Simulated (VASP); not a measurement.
**Cr: single point with PBE**

Cr:

```
Cr
1.0
    -1.32659    1.32659    1.49963
     1.32659   -1.32659    1.49963
     1.32659    1.32659   -1.49963
Cr
1
Direct
  0.00000 0.00000 0.00000
```

This cell differs from its parent crystal: strain -0.080 along x and y, +0.040 along z.

```
Program                : VASP 6.6.1
Task                   : single point
Functional             : PBE
Potentials or basis    : VASP PAW PBE potentials, release 64 (Cr_pv)
Cutoff                 : 520 eV
k mesh                 : 24 × 24 × 24
Occupations            : gaussian, width 0.15 eV
Spin                   : no spin polarisation
Dipole correction      : no
Further INCAR settings : ALGO = Normal; EDIFF = 1e-07; NBANDS = 12
```

| Quantity | Value |
| --- | --- |
| Pressure | 30.2 GPa |
| Band gap on the k mesh | zero (band 6 reaches 14.95 eV, above the bottom of band 7 at 11.54 eV) |

Stress tensor (GPa, compression positive):
```
44.32  0.00  0.00
 0.00 44.32  0.00
 0.00  0.00  1.83
```

Levels at points of the mesh, in eV from the Fermi level:
```
           k point  band 3  band 4  band 5  band 6  band 7  band 8  band 9  band 10
(0.00, 0.00, 0.00)  -42.57   -8.18   -1.26   -1.26   -0.25    0.58    1.68     7.19
(0.50, 0.00, 0.00)  -42.59   -4.83   -2.27    0.46    1.04    1.92    3.08     7.19
(0.50, 0.50, 0.00)  -42.68   -5.03   -3.56    2.01    2.10    2.23    3.30     7.19
(0.50, 0.50, 0.50)  -43.27   -5.09   -4.67    2.62    2.88    2.88    7.19     8.51
```

Run time: 42 s on 1 thread of Intel(R) Xeon(R) 6975P-C (Granite Rapids) (shared host), peak memory 0.23 GiB.

Caveat: the cell differs from its parent crystal (strain -0.080 along x and y, +0.040 along z); the run has no spin polarisation. Spin polarisation is off, so any magnetic state and its effect on volume and gap are missing.
